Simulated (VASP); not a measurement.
# MgZn2O3 (P-3m1) in VASP: single point with PBEsol+U

Aim: the single point of MgZn2O3 with PBEsol+U.

Everything below comes from runs of VASP 6.6.1. Logs are shortened: lines on timing, memory, paths and dates and some standing lists are left out, and cuts for length are marked.

## 1. The cell of the first run

The structure is trigonal, space group P-3m1 (No. 164). The conventional cell has a = 3.053 Å, b = 3.053 Å, c = 7.452 Å, α = 90.00°, β = 90.00°, γ = 120.00°. Mg (site symmetry -3m) has 6 O at 2.13 Å within 2.8 Å. Zn (site symmetry 3m) has 6 O at 2.16 to 2.17 Å within 2.9 Å. O (site symmetry 3m) has 3 Mg at 2.13 Å and 3 Zn at 2.17 Å within 2.8 Å. Within 2.9 Å of O (site symmetry -3m) lie 6 Zn at 2.16 Å.

## 2. Single point, PBEsol+U

Input file INCAR:

```
SYSTEM = MgZn2O3
PREC = Accurate ; ENCUT = 840
EDIFF = 1E-6 ; ISMEAR = 0
SIGMA = 0.01 ; LREAL = .FALSE.
LASPH = .TRUE. ; NELM = 200
ALGO = Normal ; ISIF = 2
LWAVE = .FALSE. ; LCHARG = .TRUE.
LDAU = .TRUE. ; LDAUTYPE = 2
LDAUL = -1 2 -1 ; LDAUU = 0 2 0
LDAUJ = 0 0 0 ; LDAUPRINT = 1
GGA = PS ; LELF = .TRUE.
LVHAR = .TRUE. ; NBANDS = 35
GGA_COMPAT = .FALSE.
```

Input file KPOINTS:

```
Automatic mesh
0
G
  12 12 4
  0 0 0
```

Input file POSCAR:

```
MgZn2O3
1.0
    3.0526000000      0.0000000000      0.0000000000
   -1.5263000000      2.6436300000      0.0000000000
    0.0000000000      0.0000000000      7.4520400000
Mg Zn O
1 2 3
Direct
    0.0000000000      0.0000000000      0.0000000000
    0.3333333333      0.6666666667      0.6684200000
    0.6666666667      0.3333333333      0.3315800000
    0.3333333333      0.6666666667      0.1607000000
    0.6666666667      0.3333333333      0.8393000000
    0.0000000000      0.0000000000      0.5000000000
```

Potentials or basis: VASP PAW PBE potentials, release 64 (Mg_sv, Zn, O).

Command:

```
$ cat potpaw_PBE.64/Mg_sv/POTCAR potpaw_PBE.64/Zn/POTCAR potpaw_PBE.64/O/POTCAR > POTCAR
$ mpirun -np 1 vasp_std > vasp.out
```

OUTCAR:

```text
SYSTEM = MgZn2O3
   PREC = Accurate
   ENCUT = 840
   EDIFF = 1E-6
   ISMEAR = 0
   LREAL = .FALSE.
   LASPH = .TRUE.
   NELM = 200
   ISIF = 2
   GGA = PS

 ion  position               nearest neighbor table
   1  0.000  0.000  0.000-
   2  0.333  0.667  0.668-   6 2.16   6 2.16   6 2.16   5 2.17   5 2.17   5 2.17
   3  0.667  0.333  0.332-   6 2.16   6 2.16   6 2.16   4 2.17   4 2.17   4 2.17
   4  0.333  0.667  0.161-   3 2.17   3 2.17   3 2.17
   5  0.667  0.333  0.839-   2 2.17   2 2.17   2 2.17
   6  0.000  0.000  0.500-   2 2.16   3 2.16   3 2.16   2 2.16   3 2.16   2 2.16

  LATTYP: Found a hexagonal cell.
 ALAT       =     3.0526000000
 C/A-ratio  =     2.4412107711

  Lattice vectors:

 A1 = (   3.0526000000,   0.0000000000,   0.0000000000)
 A2 = (  -1.5263000000,   2.6436300000,   0.0000000000)
 A3 = (   0.0000000000,   0.0000000000,   7.4520400000)

Analysis of symmetry for initial positions (statically):
=====================================================================
 Subroutine PRICEL returns:
 Original cell was already a primitive cell.

 Routine SETGRP: Setting up the symmetry group for a
 hexagonal supercell.

 Subroutine GETGRP returns: Found 12 space group operations
 (whereof 12 operations were pure point group operations)
 out of a pool of 24 trial point group operations.

The static configuration has the point symmetry D_3d.

Analysis of symmetry for dynamics (positions and initial velocities):
=====================================================================
 Subroutine PRICEL returns:
 Original cell was already a primitive cell.

 Routine SETGRP: Setting up the symmetry group for a
 hexagonal supercell.

 Subroutine GETGRP returns: Found 12 space group operations
 (whereof 12 operations were pure point group operations)
 out of a pool of 24 trial point group operations.

The dynamic configuration has the point symmetry D_3d.

 Subroutine INISYM returns: Found 12 space group operations
 (whereof 12 operations are pure point group operations),
 and found     1 'primitive' translations

----------------------------------------------------------------------------------------

                                     Primitive cell

  volume of cell :      60.1376

  direct lattice vectors                    reciprocal lattice vectors
     3.052600000  0.000000000  0.000000000     0.327589596  0.189133880  0.000000000
    -1.526300000  2.643630000  0.000000000     0.000000000  0.378267761  0.000000000
     0.000000000  0.000000000  7.452040000     0.000000000  0.000000000  0.134191443

  length of vectors
     3.052600000  3.052600738  7.452040000     0.378267852  0.378267761  0.134191443

  position of ions in fractional coordinates (direct lattice)
     0.000000000  0.000000000  0.000000000
     0.333333333  0.666666667  0.668420000
     0.666666667  0.333333333  0.331580000
     0.333333333  0.666666667  0.160700000
     0.666666667  0.333333333  0.839300000
     0.000000000  0.000000000  0.500000000

  ion indices of the primitive-cell ions
   primitive index   ion index
                 1           1
                 2           2
                 3           3
                 4           4
                 5           5
                 6           6

----------------------------------------------------------------------------------------

[... 100 lines left out ...]
   AEXX    =    0.0000 exact exchange contribution
   IVDW    =     0    specifies the selected vdW correction
   LEPSILON=     F    determine dielectric tensor
   LRPA    =     F    only Hartree local field effects (RPA)
 non-spin polarized calculation
 Gauss-broadening in eV      SIGMA  =   0.01
  energy-cutoff  :      840.00
  volume of cell :       60.14
 maximum number of plane-waves:      3375
 NGX is ok and might be reduce to    30

atom =   2  type =  2  l = 2

 onsite density matrix

spin component  1

  0.9934  0.0000  0.0000 -0.0135 -0.0000
  0.0000  1.0035 -0.0000 -0.0000 -0.0135
  0.0000 -0.0000  0.9841  0.0000  0.0000
 -0.0135 -0.0000  0.0000  1.0035 -0.0000
 -0.0000 -0.0135  0.0000 -0.0000  0.9934

spin component  2

  0.9934  0.0000  0.0000 -0.0135 -0.0000
  0.0000  1.0035 -0.0000 -0.0000 -0.0135
  0.0000 -0.0000  0.9841  0.0000  0.0000
 -0.0135 -0.0000  0.0000  1.0035 -0.0000
 -0.0000 -0.0135  0.0000 -0.0000  0.9934

 occupancies and eigenvectors

  o =  0.9840  v = -0.8213 -0.0000  0.0000 -0.5704 -0.0000  0.0000  0.0000  0.0000  0.0000  0.0000      0.0000  0.0000  0.0000  0.0000  0.0000  0.0000  0.0000  0.0000  0.0000  0.0000
  o =  0.9840  v =  0.0000  0.0000  0.0000  0.0000  0.0000 -0.8213 -0.0000  0.0000 -0.5704 -0.0000      0.0000  0.0000  0.0000  0.0000  0.0000  0.0000  0.0000  0.0000  0.0000  0.0000
  o =  0.9840  v = -0.0000  0.5704 -0.0034 -0.0000  0.8213  0.0000  0.0000  0.0000  0.0000  0.0000      0.0000  0.0000  0.0000  0.0000  0.0000  0.0000  0.0000  0.0000  0.0000  0.0000
  o =  0.9840  v =  0.0000  0.0000  0.0000  0.0000  0.0000 -0.0000  0.5704 -0.0034 -0.0000  0.8213      0.0000  0.0000  0.0000  0.0000  0.0000  0.0000  0.0000  0.0000  0.0000  0.0000
  o =  0.9841  v =  0.0000  0.0019  1.0000  0.0000  0.0028  0.0000  0.0000  0.0000  0.0000  0.0000      0.0000  0.0000  0.0000  0.0000  0.0000  0.0000  0.0000  0.0000  0.0000  0.0000
  o =  0.9841  v =  0.0000  0.0000  0.0000  0.0000  0.0000  0.0000  0.0019  1.0000  0.0000  0.0028      0.0000  0.0000  0.0000  0.0000  0.0000  0.0000  0.0000  0.0000  0.0000  0.0000
  o =  1.0129  v = -0.5704  0.0000 -0.0000  0.8213 -0.0000  0.0000  0.0000  0.0000  0.0000  0.0000      0.0000  0.0000  0.0000  0.0000  0.0000  0.0000  0.0000  0.0000  0.0000  0.0000
  o =  1.0129  v =  0.0000  0.0000  0.0000  0.0000  0.0000 -0.5704  0.0000 -0.0000  0.8213 -0.0000      0.0000  0.0000  0.0000  0.0000  0.0000  0.0000  0.0000  0.0000  0.0000  0.0000
  o =  1.0129  v =  0.0000  0.8214 -0.0000 -0.0000 -0.5704  0.0000  0.0000  0.0000  0.0000  0.0000      0.0000  0.0000  0.0000  0.0000  0.0000  0.0000  0.0000  0.0000  0.0000  0.0000
  o =  1.0129  v =  0.0000  0.0000  0.0000  0.0000  0.0000  0.0000  0.8214 -0.0000 -0.0000 -0.5704      0.0000  0.0000  0.0000  0.0000  0.0000  0.0000  0.0000  0.0000  0.0000  0.0000

atom =   3  type =  2  l = 2

 onsite density matrix

spin component  1

  0.9934  0.0000  0.0000 -0.0135 -0.0000
  0.0000  1.0035 -0.0000 -0.0000 -0.0135
  0.0000 -0.0000  0.9841  0.0000  0.0000
 -0.0135 -0.0000  0.0000  1.0035 -0.0000
 -0.0000 -0.0135  0.0000 -0.0000  0.9934

spin component  2

  0.9934  0.0000  0.0000 -0.0135 -0.0000
  0.0000  1.0035 -0.0000 -0.0000 -0.0135
  0.0000 -0.0000  0.9841  0.0000  0.0000
 -0.0135 -0.0000  0.0000  1.0035 -0.0000
 -0.0000 -0.0135  0.0000 -0.0000  0.9934

 occupancies and eigenvectors

  o =  0.9840  v = -0.8213  0.0000  0.0000 -0.5704 -0.0000  0.0000  0.0000  0.0000  0.0000  0.0000      0.0000  0.0000  0.0000  0.0000  0.0000  0.0000  0.0000  0.0000  0.0000  0.0000
  o =  0.9840  v =  0.0000  0.0000  0.0000  0.0000  0.0000 -0.8213  0.0000  0.0000 -0.5704 -0.0000      0.0000  0.0000  0.0000  0.0000  0.0000  0.0000  0.0000  0.0000  0.0000  0.0000
  o =  0.9840  v =  0.0000 -0.5704  0.0034  0.0000 -0.8213  0.0000  0.0000  0.0000  0.0000  0.0000      0.0000  0.0000  0.0000  0.0000  0.0000  0.0000  0.0000  0.0000  0.0000  0.0000
  o =  0.9840  v =  0.0000  0.0000  0.0000  0.0000  0.0000  0.0000 -0.5704  0.0034  0.0000 -0.8213      0.0000  0.0000  0.0000  0.0000  0.0000  0.0000  0.0000  0.0000  0.0000  0.0000
  o =  0.9841  v =  0.0000 -0.0019 -1.0000 -0.0000 -0.0028  0.0000  0.0000  0.0000  0.0000  0.0000      0.0000  0.0000  0.0000  0.0000  0.0000  0.0000  0.0000  0.0000  0.0000  0.0000
  o =  0.9841  v =  0.0000  0.0000  0.0000  0.0000  0.0000  0.0000 -0.0019 -1.0000 -0.0000 -0.0028      0.0000  0.0000  0.0000  0.0000  0.0000  0.0000  0.0000  0.0000  0.0000  0.0000
  o =  1.0129  v = -0.5704 -0.0000 -0.0000  0.8213  0.0000  0.0000  0.0000  0.0000  0.0000  0.0000      0.0000  0.0000  0.0000  0.0000  0.0000  0.0000  0.0000  0.0000  0.0000  0.0000
  o =  1.0129  v =  0.0000  0.0000  0.0000  0.0000  0.0000 -0.5704 -0.0000 -0.0000  0.8213  0.0000      0.0000  0.0000  0.0000  0.0000  0.0000  0.0000  0.0000  0.0000  0.0000  0.0000
  o =  1.0129  v =  0.0000  0.8214 -0.0000  0.0000 -0.5704  0.0000  0.0000  0.0000  0.0000  0.0000      0.0000  0.0000  0.0000  0.0000  0.0000  0.0000  0.0000  0.0000  0.0000  0.0000
  o =  1.0129  v =  0.0000  0.0000  0.0000  0.0000  0.0000  0.0000  0.8214 -0.0000  0.0000 -0.5704      0.0000  0.0000  0.0000  0.0000  0.0000  0.0000  0.0000  0.0000  0.0000  0.0000

 number of electron      51.9999992 magnetization

 Free energy of the ion-electron system (eV)
  ---------------------------------------------------
  ext. energy  EPLUGINS =         0.00000000
  ---------------------------------------------------
  free energy    TOTEN  =       -31.31369319 eV

  energy without entropy =      -31.31369319  energy(sigma->0) =      -31.31369319

 E-fermi :   2.2480     XC(G=0): -12.0230

 val. band max:        2.1680305290   @ k =   0.0000   0.0000   0.0000
 cond. band min:       3.9823848585   @ k =   0.0000   0.0000   0.0000
 fundamental gap:      1.8143543295
 Fermi energy:         2.2479974778

 k-point     1 :       0.0000    0.0000    0.0000
  band No.  band energies     occupation
      1     -70.3241      2.00000
      2     -37.2929      2.00000
      3     -37.2577      2.00000
      4     -37.2577      2.00000
      5     -15.5364      2.00000
      6     -14.6748      2.00000
[... 901 lines left out ...]
     34      15.7183      0.00000
     35      16.1704      0.00000

 [... further k-points ...]
[... 5 lines left out ...]
  --------------------------------------------------------------------------------------
  -------------------------------------------------------------------------------------
  Total       -3.2771291     -3.2771312     -3.3442466     -0.0000000     -0.0000000     -0.0000000
  in kB      -87.3088728    -87.3089291    -89.0970094     -0.0000000     -0.0000000     -0.0000000
  external PRESSURE =     -87.9049371 kB  Pullay stress =       0.0000000 kB

 VOLUME and BASIS-vectors are now :
 -----------------------------------------------------------------------------
  energy-cutoff  :      840.00
  volume of cell :       60.14
      direct lattice vectors                 reciprocal lattice vectors
     3.052600000  0.000000000  0.000000000     0.327589596  0.189133880  0.000000000
    -1.526300000  2.643630000  0.000000000     0.000000000  0.378267761  0.000000000
     0.000000000  0.000000000  7.452040000     0.000000000  0.000000000  0.134191443

 POSITION                                       TOTAL-FORCE (eV/Angst)
 -----------------------------------------------------------------------------------
      0.00000      0.00000      0.00000        -0.000000      0.000000      0.000000
     -0.00000      1.76242      4.98109         0.000000      0.000000     -0.008963
      1.52630      0.88121      2.47095         0.000000     -0.000000      0.008963
     -0.00000      1.76242      1.19754        -0.000000      0.000000      0.265299
      1.52630      0.88121      6.25450        -0.000000     -0.000000     -0.265299
      0.00000      0.00000      3.72602        -0.000000      0.000000      0.000000
 -----------------------------------------------------------------------------------
    total drift:                               -0.000000      0.000000      0.000000

  FREE ENERGIE OF THE ION-ELECTRON SYSTEM (eV)
  ---------------------------------------------------
  free  energy   TOTEN  =       -31.3136931855 eV

  energy  without entropy=      -31.3136931855  energy(sigma->0) =      -31.31369319
```

It took 4.9 min on 1 thread of Intel Xeon Platinum 8375C at 2.90GHz (Ice Lake), shared host; peak memory 0.42 GiB.

Results:

```yaml
Free_energy: -31.3137 eV
Pressure: -8.8 GPa
Largest_force: 0.265 eV/Å
Band_gap_on_the_k_mesh: 1.81 eV
```

Forces on the atoms (eV/Å):
```
Mg   0.000  0.000  0.000
Zn   0.000  0.000 -0.009
Zn   0.000  0.000  0.009
O    0.000  0.000  0.265
O    0.000  0.000 -0.265
O    0.000  0.000  0.000
```

Stress tensor (GPa, compression positive):
```
-8.73  0.00  0.00
 0.00 -8.73  0.00
 0.00  0.00 -8.91
```

Eigenvalues of the final occupation matrices:
```
    site  spin  trace               eigenvalues
site 2 d     1   4.98  0.98 0.98 0.98 1.01 1.01
site 2 d     2   4.98  0.98 0.98 0.98 1.01 1.01
site 3 d     1   4.98  0.98 0.98 0.98 1.01 1.01
site 3 d     2   4.98  0.98 0.98 0.98 1.01 1.01
```

Caveat: the cell stands under tension; the PAW data sets were made with another functional, which shifts forces and pressure a little.
